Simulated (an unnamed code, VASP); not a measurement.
One calculation of Rh, two programs

```
Rh
1.0
     0.00000    1.84275    1.89000
     1.84275    0.00000    1.89000
     1.84275    1.84275    0.00000
Rh
1
Direct
  0.00000 0.00000 0.00000
```

Change from the starting cell: strain -0.025 along x and y, +0.000 along z, atoms carried along.

Alike in both runs: task single point; functional PBEsol; k mesh 28 × 28 × 28; occupations gaussian, width 0.15 eV; no spin polarisation.

```csv
,VASP,unnamed code
version,VASP 6.6.1,unnamed code
potentials or method,"VASP PAW PBE potentials, release 64 (Rh_pv)","scalar-relativistic, plane waves, PAW"
plane-wave cutoff (eV),520,420
valence electrons in the cell,15,17
```

The unnamed code gave:

| Property | Result |
| --- | --- |
| gap on the k mesh at the Fermi level (eV) | none |
| pressure (GPa) | 17.2 |
| traceless stress, the component that is largest in VASP (GPa) | -5.25 |

Problem. What did VASP give for the same quantities?

Solution. gap on the k mesh at the Fermi level (eV): none; pressure (GPa): 17.1; traceless stress, the component that is largest in VASP (GPa): -5.23.

VASP's potentials were made for PBE, not for PBEsol. A gap of «none» marks a metal or a gap that the smearing closes. With one functional, cell and mesh, what is left measures potentials, basis and numerics. VASP's potentials hold 15 valence electrons a cell and the unnamed code's 17, so a difference there can come from the potentials and not from the codes.

Cost of the runs:

|  | VASP | unnamed code |
| --- | --- | --- |
| wall time | not given | 7 s |
| run on | 1 core | 2 threads |
| processor | Intel Xeon Platinum 8488C (Sapphire Rapids) | Arm Neoverse V2 |
| launch command | `mpirun -np 1 vasp_std > vasp.out` | `dft run input.yaml --threads 2 --pin off --max-ram 5120MiB --backend cpu --events-out ev --progress --plain --runs-dir out` |

Each run was timed once on a shared host, so it is rough. A run may also have computed things that aren't shown. The unnamed code was a development build. These times show the scale of the cost.
